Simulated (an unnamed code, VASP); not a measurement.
## One calculation of WSe2, two programs

File INCAR:

```
PREC = Accurate
ENCUT = 520
EDIFF = 1E-6
ISMEAR = 0
SIGMA = 0.05
LREAL = False
LASPH = True
NELM = 60
ALGO = Normal
ISIF = 2
LWAVE = False
LCHARG = True
GGA = PE
IVDW = 12
LELF = True
LVHAR = True
NBANDS = 35
```

File KPOINTS:

```
Automatic mesh
0
Gamma
  9 9 2
```

Contents of POSCAR:

```
WSe2
1.0
    3.2790216039      0.0000000000      0.0000000000
   -1.6395108019      2.8397160085      0.0000000000
    0.0000000000      0.0000000000     12.7878979243
W Se
2 4
Direct
    0.2840326288      0.5680652575      0.2500000000
    0.6666666667      0.3333333333      0.7500000000
    0.3333333333      0.6666666667      0.6182859564
    0.6666666667      0.3333333333      0.1182859564
    0.3333333333      0.6666666667      0.8817140436
    0.6666666667      0.3333333333      0.3817140436
```

Input for the unnamed code:

```yaml
crystal:
  lattice:
    - [3.2790216039, 0.0, 0.0]
    - [-1.6395108019, 2.8397160085, 0.0]
    - [0.0, 0.0, 12.7878979243]
  atoms:
    - { symbol: W, position: [0.2840326288, 0.5680652575, 0.25] }
    - { symbol: W, position: [0.6666666667, 0.3333333333, 0.75] }
    - { symbol: Se, position: [0.3333333333, 0.6666666667, 0.6182859564] }
    - { symbol: Se, position: [0.6666666667, 0.3333333333, 0.1182859564] }
    - { symbol: Se, position: [0.3333333333, 0.6666666667, 0.8817140436] }
    - { symbol: Se, position: [0.6666666667, 0.3333333333, 0.3817140436] }
basis:
  ecutwfc: 420
kpoints:
  mp_grid: { grid: [9, 9, 2] }
hamiltonian:
  xc: pbe
  pseudopotentials: { kind: paw, paw: { folder: soft_1 } }
  dispersion: d3bj
scf:
  occupations: { method: gaussian, width: 0.05 }
output:
  forces: true
  stress: true
  eigenvalues: true
  write_density: true
  write_potential: true
  elf: true
  volumetric_format: npy
```

Alike in both runs: task single point; functional PBE; dispersion D3(BJ); k mesh 9 × 9 × 2; occupations gaussian, width 0.05 eV; no spin polarisation.

|  | VASP | unnamed code |
| --- | --- | --- |
| version | VASP 6.6.1 | unnamed code |
| potentials or method | VASP PAW PBE potentials, release 64 (W_sv, Se) | scalar-relativistic, plane waves, PAW |
| plane-wave cutoff (eV) | 520 | 420 |
| valence electrons in the cell | 52 | 92 |

|  | VASP | unnamed code | unnamed code less VASP |
| --- | --- | --- | --- |
| gap on the k mesh at the Fermi level (eV) | 0.92 | 0.93 | +0.006 |
| least direct gap on the mesh (eV) | 1.38 | 1.38 | +0.005 |
| pressure (GPa) | 2.1 | 1.8 | -0.34 |
| traceless stress, the component that is largest in VASP (GPa) | -3.80 | -3.71 | +0.095 |
| rms of the force components (eV/Å) | 1.312 | 1.305 | -0.0070 |

Atom by atom the forces differ by 0.024 eV/Å (rms over components). VASP's potentials hold 52 valence electrons a cell and the unnamed code's 92, so a difference there can come from the potentials and not from the codes.

Spin-orbit coupling is off throughout.

Time and hardware:

|  | unnamed code | VASP |
| --- | --- | --- |
| wall time | 51 s | not given |
| run on | 2 threads | 1 core |
| processor | Arm Neoverse N1 | Intel Xeon 6975P-C (Granite Rapids) |
| launch command | `dft run input.yaml --threads 2 --pin off --max-ram 4096MiB --backend cpu --events-out ev --progress --plain --runs-dir out` | `mpirun -np 1 vasp_std > vasp.out` |

Each run was timed once on a shared host, so it is rough. A time includes anything else that the run computed. The unnamed code was a development build.
